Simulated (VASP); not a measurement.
Write the native input for VASP 6.6.1 that does the following.

```yaml
Task: single point
Functional: r2SCAN
Potentials_or_basis: VASP PAW PBE potentials, release 64 (Zn, Se)
Cutoff: 520 eV
k_mesh: 3 × 3 × 2
Occupations: fermi-dirac, width 0.026 eV
Spin: no spin polarisation
Dipole_correction: no
Further_INCAR_settings: LREAL = Auto; ALGO = Normal; EDIFF = 1e-06; NBANDS = 86
```

ZnSe:

```
CELL_PARAMETERS angstrom
7.56200 0.00000 0.00000
-3.78100 6.54888 0.00000
0.00000 0.00000 6.13406
ATOMIC_POSITIONS crystal
Zn 0.99944 0.99901 0.00011
Zn 0.99933 0.99863 0.49726
Zn 0.99996 0.50166 0.99969
Zn 0.00146 0.50067 0.50112
Zn 0.49943 0.99936 0.00232
Zn 0.50043 0.99763 0.50186
Zn 0.50416 0.50168 0.00368
Zn 0.50258 0.50177 0.50061
Se 0.16604 0.33012 0.24915
Se 0.33075 0.16554 0.74743
Se 0.16674 0.83589 0.25049
Se 0.33118 0.66518 0.74899
Se 0.66635 0.33369 0.24862
Se 0.83576 0.17094 0.74999
Se 0.66737 0.83339 0.25226
Se 0.83111 0.66448 0.74906
```

The input as run:

POSCAR

```
ZnSe
1.0
    7.5619990000      0.0000000000      0.0000000000
   -3.7809990000      6.5488830000      0.0000000000
    0.0000000000      0.0000000000      6.1340550000
Zn Se
8 8
Direct
   -0.0005571881     -0.0009879547      0.0001059658
   -0.0006712916     -0.0013745856      0.4972624145
   -0.0000371025      0.5016595960     -0.0003120285
    0.0014632012      0.5006652279      0.5011223408
    0.4994288985     -0.0006379714      0.0023175534
    0.5004323154     -0.0023735345      0.5018575803
    0.5041557941      0.5016826534      0.0036832079
    0.5025798864      0.5017744247      0.5006057168
    0.1660422251      0.3301246945      0.2491498691
    0.3307545413      0.1655360158      0.7474326526
    0.1667371398      0.8358865168      0.2504935153
    0.3311818497      0.6651847346      0.7489906758
    0.6663541059      0.3336927839      0.2486177577
    0.8357641281      0.1709361734      0.7499927862
    0.6673742182      0.8333874647      0.2522639592
    0.8311053533      0.6644820193      0.7490601242
```

INCAR.step1

```
SYSTEM = ZnSe
ALGO     = Normal         ! electronic algorithm
EDIFF    = 1E-4           ! SCF threshold, eV
ENCUT    = 520            ! plane-wave cutoff, eV
GGA      = PE             ! functional
ISMEAR   = -1             ! smearing method
LASPH    = .TRUE.         ! aspherical terms in the spheres
LCHARG   = .FALSE.        ! write CHGCAR
LREAL    = Auto         
LWAVE    = .TRUE.         ! write WAVECAR
NBANDS   = 86             ! bands
NELM     = 60             ! most SCF steps
PREC     = Accurate       ! precision mode
SIGMA    = 0.026          ! smearing width, eV
```

INCAR.step2

```
SYSTEM = ZnSe
ALGO     = Normal         ! electronic algorithm
EDIFF    = 1E-6           ! SCF threshold, eV
ENCUT    = 520            ! plane-wave cutoff, eV
ISIF     = 2              ! what is computed and relaxed
ISMEAR   = -1             ! smearing method
ISTART   = 1            
LASPH    = .TRUE.         ! aspherical terms in the spheres
LCHARG   = .FALSE.        ! write CHGCAR
LMIXTAU  = .TRUE.       
LREAL    = Auto         
LWAVE    = .FALSE.        ! write WAVECAR
METAGGA  = R2SCAN         ! meta-GGA
NBANDS   = 86             ! bands
NELM     = 60             ! most SCF steps
PREC     = Accurate       ! precision mode
SIGMA    = 0.026          ! smearing width, eV
```

KPOINTS

```
k-points
0
G
  3 3 2
  0 0 0
```

Potentials or basis: VASP PAW PBE potentials, release 64 (Zn, Se).

The run is started by

```bash
$ cat potpaw_PBE.64/Zn/POTCAR potpaw_PBE.64/Se/POTCAR > POTCAR
$ cp INCAR.step1 INCAR
$ mpirun -np 1 vasp_std > vasp.out
$ cp INCAR.step2 INCAR
$ mpirun -np 1 vasp_std > vasp.out
```

It gave:

| Item | Value |
| --- | --- |
| Pressure | 0.1 GPa |
| Largest force | 0.217 eV/Å |
| Band gap on the k mesh | zero (filled and empty bands overlap) |

Caveat: the k points lie up to 0.51 Å⁻¹ apart; the PAW data sets were made with another functional, which shifts forces and pressure a little.

It took 16 min on 1 thread of Intel(R) Xeon(R) Platinum 8488C (Sapphire Rapids) (shared host), peak memory 0.49 GiB.
